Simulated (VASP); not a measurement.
# SiO2 (P4_12_12) in VASP: a series of runs, part 2 of 2

VASP 6.6.1. The steps go on from the part before.

### 3 Single point, r2SCAN

This run uses another cell than the first one, of 14.35 Å³/atom.

The input, POSCAR:

```
SiO2
1.0
    4.9855446362      0.0000000000      0.0000000000
    0.0000000000      4.9855446362      0.0000000000
    0.0000000000      0.0000000000      6.9285143317
Si O
4 8
Direct
    0.8016498653      0.1983501347      0.7500000000
    0.6983501347      0.6983501347      0.5000000000
    0.1983501347      0.8016498653      0.2500000000
    0.3016498653      0.3016498653      0.0000000000
    0.1077393522      0.2384906060      0.8192835631
    0.2615093940      0.6077393522      0.0692835631
    0.8922606478      0.7615093940      0.3192835631
    0.7384906060      0.3922606478      0.5692835631
    0.6077393522      0.2615093940      0.9307164369
    0.7615093940      0.8922606478      0.6807164369
    0.3922606478      0.7384906060      0.4307164369
    0.2384906060      0.1077393522      0.1807164369
```

The input, INCAR.step1:

```
PREC = Accurate
ENCUT = 660
ISMEAR = -1
SIGMA = 0.05
LREAL = False
LASPH = True
NELM = 120
NBANDS = 44
GGA = PE
ALGO = Normal
EDIFF = 1E-5
LWAVE = True
LCHARG = False
GGA_COMPAT = False
```

The input, INCAR.step2:

```
PREC = Accurate
ENCUT = 660
EDIFF = 1E-6
ISMEAR = -1
SIGMA = 0.05
LREAL = False
LASPH = True
NELM = 120
ALGO = Normal
ISIF = 2
LWAVE = False
LCHARG = True
METAGGA = R2SCAN
LMIXTAU = True
LELF = True
LVHAR = True
NBANDS = 44
ISTART = 1
GGA_COMPAT = False
```

The input, KPOINTS:

```
regular mesh
0
Gamma
  6 6 4
```

Potentials or basis: VASP PAW PBE potentials, release 64 (Si, O).

Command:

```
$ cat potpaw_PBE.64/Si/POTCAR potpaw_PBE.64/O/POTCAR > POTCAR
$ cp INCAR.step1 INCAR
$ mpirun -np 1 vasp_std > vasp.out
$ cp INCAR.step2 INCAR
$ mpirun -np 1 vasp_std > vasp.out
```

Wall time 28 min (1 thread of Oxide Virtual Turin-like, shared host); peak memory 0.46 GiB.

The run converged. Its results:

```yaml
Free_energy: -119.2292 eV
Pressure: -0.1 GPa
Largest_force: 0.031 eV/Å
Band_gap_on_the_k_mesh: 6.34 eV
```

Forces in eV/Å, atoms in the order of the input:
```
Si   0.022 -0.022  0.000
Si  -0.022 -0.022  0.000
Si  -0.022  0.022  0.000
Si   0.022  0.022  0.000
O   -0.002  0.000  0.008
O    0.000 -0.002  0.008
O    0.002  0.000  0.008
O    0.000  0.002  0.008
O   -0.002  0.000 -0.008
O    0.000  0.002 -0.008
O    0.002  0.000 -0.008
O    0.000 -0.002 -0.008
```

Levels at points of the mesh, in eV from the valence-band top:
```csv
k point,band 28,band 29,band 30,band 31,band 32,band 33,band 34,band 35,band 36,band 37
"(0.00, 0.00, 0.00)",-1.26,-0.69,-0.30,-0.30,0.00,6.34,9.63,9.63,10.10,10.10
"(0.50, 0.00, 0.00)",-1.02,-0.65,-0.65,-0.49,-0.49,8.45,8.45,10.04,10.04,10.62
"(0.50, 0.50, 0.00)",-1.35,-0.60,-0.60,-0.55,-0.55,9.45,9.45,9.63,9.63,10.61
"(0.00, 0.00, 0.50)",-0.83,-0.54,-0.54,-0.40,-0.40,7.62,7.62,10.33,10.33,10.56
"(0.50, 0.00, 0.50)",-1.01,-0.94,-0.94,-0.18,-0.18,8.90,8.90,9.59,9.59,10.08
"(0.50, 0.50, 0.50)",-1.36,-0.62,-0.62,-0.62,-0.62,9.97,9.97,9.97,9.97,10.62
```

Caveat: the PAW data sets were made with another functional, which shifts forces and pressure a little.

### 4 Relaxation of cell and atoms, BLYP

The input, INCAR:

```
AGGAC = 1.0 ; AGGAX = 1.0
ALDAC = 0.0 ; ALDAX = 1.0
ALGO = Normal ; EDIFF = 1E-7
EDIFFG = -0.01 ; ENCUT = 600
GGA = B5 ; GGA_COMPAT = False
IBRION = 2 ; ISIF = 3
ISMEAR = -1 ; LASPH = True
LCHARG = False ; LREAL = False
LWAVE = False ; NELM = 120
NELMIN = 4 ; NSW = 60
PREC = Accurate ; SIGMA = 0.05
```

The input, KPOINTS:

```
k-points
0
Gamma
  5 5 3
```

The input, POSCAR:

```
SiO2
1.0
    4.9820000000      0.0000000000      0.0000000000
    0.0000000000      4.9820000000      0.0000000000
    0.0000000000      0.0000000000      6.9630000000
Si O
4 8
Direct
    0.7989700000      0.2010300000      0.7500000000
    0.7010300000      0.7010300000      0.5000000000
    0.2010300000      0.7989700000      0.2500000000
    0.2989700000      0.2989700000      0.0000000000
    0.1034700000      0.2398900000      0.8218700000
    0.2601100000      0.6034700000      0.0718700000
    0.8965300000      0.7601100000      0.3218700000
    0.7398900000      0.3965300000      0.5718700000
    0.6034700000      0.2601100000      0.9281300000
    0.7601100000      0.8965300000      0.6781300000
    0.3965300000      0.7398900000      0.4281300000
    0.2398900000      0.1034700000      0.1781300000
```

Potentials or basis: VASP PAW PBE potentials, release 64 (Si, O).

Command:

```
$ cat potpaw_PBE.64/Si/POTCAR potpaw_PBE.64/O/POTCAR > POTCAR
$ mpirun -np 1 vasp_std > vasp.out
```

OUTCAR:

```text
EDIFF = 1E-7
   EDIFFG = -0.01
   ENCUT = 600
   GGA = B5
   IBRION = 2
   ISIF = 3
   ISMEAR = -1
   LASPH = True
   LREAL = False
   NELM = 120
   NELMIN = 4
   NSW = 60
   PREC = Accurate

 ion  position               nearest neighbor table
   1  0.799  0.201  0.750-   8 1.60   9 1.60   5 1.61  10 1.61   2 3.08   4 3.08   2 3.08   4 3.08

   2  0.701  0.701  0.500-   7 1.60  10 1.60   8 1.61  11 1.61   1 3.08   3 3.08   1 3.08   3 3.08

   3  0.201  0.799  0.250-   6 1.60  11 1.60   7 1.61  12 1.61   2 3.08   4 3.08   4 3.08   2 3.08

   4  0.299  0.299  0.000-   5 1.60  12 1.60   9 1.61   6 1.61   1 3.08   3 3.08   3 3.08   1 3.08

   5  0.103  0.240  0.822-   4 1.60   1 1.61
   6  0.260  0.603  0.072-   3 1.60   4 1.61
   7  0.897  0.760  0.322-   2 1.60   3 1.61
   8  0.740  0.397  0.572-   1 1.60   2 1.61
   9  0.603  0.260  0.928-   1 1.60   4 1.61
  10  0.760  0.897  0.678-   2 1.60   1 1.61
  11  0.397  0.740  0.428-   3 1.60   2 1.61
[... 332 lines left out ...]
[... ionic steps 4 to 25 ...]

--------------------------------------- Ionic step       26  -------------------------------------------

 number of electron      63.9999937 magnetization

------------------------ aborting loop because EDIFF is reached ----------------------------------------
[... 87 lines left out ...]
--------------------------------------- Ionic step       28  -------------------------------------------

 number of electron      63.9999936 magnetization

 Free energy of the ion-electron system (eV)
  ---------------------------------------------------
  ext. energy  EPLUGINS =         0.00000000
  ---------------------------------------------------
  free energy    TOTEN  =       -91.43004284 eV

  energy without entropy =      -91.43004284  energy(sigma->0) =      -91.43004284

 E-fermi :   0.7785     XC(G=0):  -7.6049

 val. band max:       -0.3277024667   @ k =   0.0000   0.0000   0.0000
 cond. band min:       5.1064879983   @ k =   0.0000   0.0000   0.0000
 fundamental gap:      5.4341904650
 Fermi energy:         0.7785058571

 k-point     1 :       0.0000    0.0000    0.0000
  band No.  band energies     occupation
      1     -19.4937      2.00000
      2     -18.6548      2.00000
      3     -18.6548      2.00000
      4     -17.5477      2.00000
      5     -17.5342      2.00000
      6     -17.5325      2.00000
[... 532 lines left out ...]
  FREE ENERGIE OF THE ION-ELECTRON SYSTEM (eV)
  ---------------------------------------------------
  free  energy   TOTEN  =       -91.4300428435 eV

  energy  without entropy=      -91.4300428435  energy(sigma->0) =      -91.43004284

 reached required accuracy - stopping structural energy minimisation
```

Run time: 61 min. Hardware: 1 thread of Oxide Virtual Turin-like, shared host; peak memory 0.29 GiB.

What came out:

| Item | Value |
| --- | --- |
| Free energy | -91.4300 eV |
| Relaxed volume | 15.99 Å³/atom |
| Relaxed cell | a = 5.155 Å, b = 5.155 Å, c = 7.222 Å, α = 90.00°, β = 90.00°, γ = 90.00° |
| Space group after relaxing (to 0.1 Å) | P4_12_12 (No. 92) |
| Energy gained by relaxing | 20.8 meV/atom |
| Ionic steps | 28 |
| Pressure after relaxing | 0.0 GPa |
| Largest force after relaxing | 0.010 eV/Å |
| Band gap on the k mesh | 5.43 eV |

Forces on the atoms (eV/Å):
```
Si  -0.006  0.006  0.000
Si   0.006  0.006  0.000
Si   0.006 -0.006  0.000
Si  -0.006 -0.006  0.000
O   -0.008 -0.002 -0.005
O    0.002 -0.008 -0.005
O    0.008  0.002 -0.005
O   -0.002  0.008 -0.005
O   -0.008  0.002  0.005
O    0.002  0.008  0.005
O    0.008 -0.002  0.005
O   -0.002 -0.008  0.005
```

The path:
```csv
step,energy change (eV),largest force (eV/Å),pressure (GPa),volume (Å³)
1,0.0000,0.4447,8.07,172.82
2,0.1709,0.8022,-8.63,191.62
3,-0.1988,0.1785,0.12,180.44
4,-0.1989,0.1697,0.27,180.28
5,-0.1927,0.3687,-0.21,181.12
6,-0.2019,0.0918,0.08,180.59
7,-0.2046,0.0785,0.06,180.89
8,-0.2076,0.0568,0.03,181.44
9,-0.2060,0.1942,-0.06,182.55
10,-0.2082,0.0981,0.00,181.81
11,-0.2114,0.0936,0.09,182.13
12,-0.2194,0.0797,0.33,183.09
13,-0.2297,0.0685,0.73,185.03
14,-0.2321,0.1541,1.27,188.95
15,-0.2337,0.1238,1.13,187.51
16,-0.2350,0.1184,1.01,187.81
17,-0.2381,0.1064,0.67,188.71
18,-0.2409,0.1061,-0.01,190.52
19,-0.2418,0.1009,-0.04,190.63
20,-0.2438,0.1038,-0.13,190.95
21,-0.2449,0.1691,-0.30,191.61
22,-0.2455,0.1568,-0.29,191.67
23,-0.2470,0.1206,-0.28,191.85
24,-0.2485,0.0793,-0.26,192.21
25,-0.2485,0.0731,-0.26,192.28
26,-0.2489,0.0487,-0.18,192.16
27,-0.2491,0.0166,-0.04,191.93
28,-0.2491,0.0099,-0.02,191.89
```

Final structure:
```yaml
crystal:
  lattice:
    - [5.15464, 0.00000, 0.00000]
    - [0.00000, 5.15464, 0.00000]
    - [0.00000, 0.00000, 7.22204]
  atoms:
    - { symbol: Si, position: [0.78757, 0.21243, 0.75000] }
    - { symbol: Si, position: [0.71243, 0.71243, 0.50000] }
    - { symbol: Si, position: [0.21243, 0.78757, 0.25000] }
    - { symbol: Si, position: [0.28757, 0.28757, 0.00000] }
    - { symbol: O, position: [0.07947, 0.24361, 0.83326] }
    - { symbol: O, position: [0.25639, 0.57947, 0.08326] }
    - { symbol: O, position: [0.92053, 0.75639, 0.33326] }
    - { symbol: O, position: [0.74361, 0.42053, 0.58326] }
    - { symbol: O, position: [0.57947, 0.25639, 0.91674] }
    - { symbol: O, position: [0.75639, 0.92053, 0.66674] }
    - { symbol: O, position: [0.42053, 0.74361, 0.41674] }
    - { symbol: O, position: [0.24361, 0.07947, 0.16674] }
```

Caveat: the PAW data sets were made with another functional, which shifts forces and pressure a little. A k mesh can miss the band edges.

### 5 Summary

```tsv
task	level	cell	k mesh	cutoff (eV)	gap on the mesh (eV)	pressure (GPa)	largest force (eV/Å)
single point	RPBE	a = 4.982, b = 4.982, c = 6.963 Å, 12 atoms, atomic positions A	6 × 6 × 4	600	5.97	8.6	0.51
single point	r2SCAN	a = 4.986, b = 4.986, c = 6.929 Å, 12 atoms, atomic positions B	6 × 6 × 4	660	6.34	-0.1	0.03
relaxation of cell and atoms	BLYP	relaxed from a = 4.982, b = 4.982, c = 6.963 Å, 12 atoms, atomic positions A	5 × 5 × 3	600	5.43	0.0	0.01
```

Alike in all rows: potentials or basis VASP PAW PBE potentials, release 64 (Si, O); no spin polarisation; smearing fermi-dirac 0.05 eV.

Caveats: the PAW data sets were made with another functional, which shifts forces and pressure a little; the cell stands under pressure (at least some runs).

Absolute energies hang on the potentials; compare differences alone.
